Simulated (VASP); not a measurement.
The system is In3Se.

```xyz
4
Lattice="4.0030 0.0000 0.0000 -2.0015 3.4667 0.0000 0.0000 0.0000 8.4275" Properties=species:S:1:pos:R:3 pbc="T T T"
In    0.0000    0.0000    2.7545
In    0.0000    0.0000    5.6730
In    2.0015    1.1556    4.2138
Se    0.0000    0.0000    0.0000
```

The cell was generated, and may not be a known phase.

* Program: VASP 6.6.1
* Task: relaxation of cell and atoms
* Functional: PBE
* Potentials or basis: VASP PAW PBE potentials, release 64 (In_d, Se)
* Cutoff: 600 eV
* k mesh: 6 × 6 × 2
* Occupations: gaussian, width 0.1 eV
* Spin: no spin polarisation

At the start: pressure 7.7 GPa; volume 29.24 Å³/atom.

Q: Where does the relaxation end?

A: Over 18 steps the energy falls by 356.4 meV/atom and the volume is 37.22 Å³/atom (+27.3 %); space group P-6m2 (No. 187, to 0.1 Å) before and after.

Step by step:
```
step  energy change (eV)  largest force (eV/Å)  pressure (GPa)  volume (Å³)
   1              0.0000                3.0854            7.75       116.95
   2             -1.1735                1.1194           -0.75       142.40
   3             -1.2420                0.8846           -1.41       148.65
   4             -1.2669                0.5208           -1.97       161.65
   5             -1.2729                0.6372           -1.85       157.30
   6             -1.3165                1.1665            0.80       150.94
   7             -1.3872                0.2184           -0.58       153.59
   8             -1.3872                0.2413           -0.54       153.52
   9             -1.4005                0.2077           -0.33       150.72
  10             -1.4112                0.0987            0.33       144.28
  11             -1.4118                0.1316            0.16       145.65
  12             -1.4171                0.0867            0.17       145.94
  13             -1.4228                0.1184            0.18       146.76
  14             -1.4233                0.0642            0.17       146.57
  15             -1.4251                0.0394            0.13       148.32
  16             -1.4251                0.0232            0.15       148.05
  17             -1.4243                0.0509           -0.24       150.37
  18             -1.4255                0.0039            0.00       148.87
```

Final structure:
```cif
data_structure
_symmetry_space_group_name_H-M 'P 1'
_symmetry_Int_Tables_number 1
_cell_length_a 4.5654
_cell_length_b 4.5654
_cell_length_c 8.2472
_cell_angle_alpha 90.000
_cell_angle_beta 90.000
_cell_angle_gamma 120.000
_cell_volume 148.87
loop_
_atom_site_label
_atom_site_type_symbol
_atom_site_fract_x
_atom_site_fract_y
_atom_site_fract_z
_atom_site_occupancy
In1 In 0.00000 0.00000 0.30543 1
In2 In 0.00000 0.00000 0.69457 1
In3 In 0.66667 0.33333 0.50000 1
Se1 Se 0.00000 0.00000 0.00000 1
```

Caveat: the k points lie up to 0.38 Å⁻¹ apart in the final cell, too coarse for converged energies and pressures of a metal; the volume moved by over 15 % at a fixed basis, so the end points are rough.

Time and hardware: the PBE cell relaxation behind this (4 atoms in its input) needed 17 min of wall time on one MPI rank of Intel Xeon 8259CL. Command: `mpirun -np 1 vasp_std > vasp.out`. The host was shared with other jobs, which can slow a run.
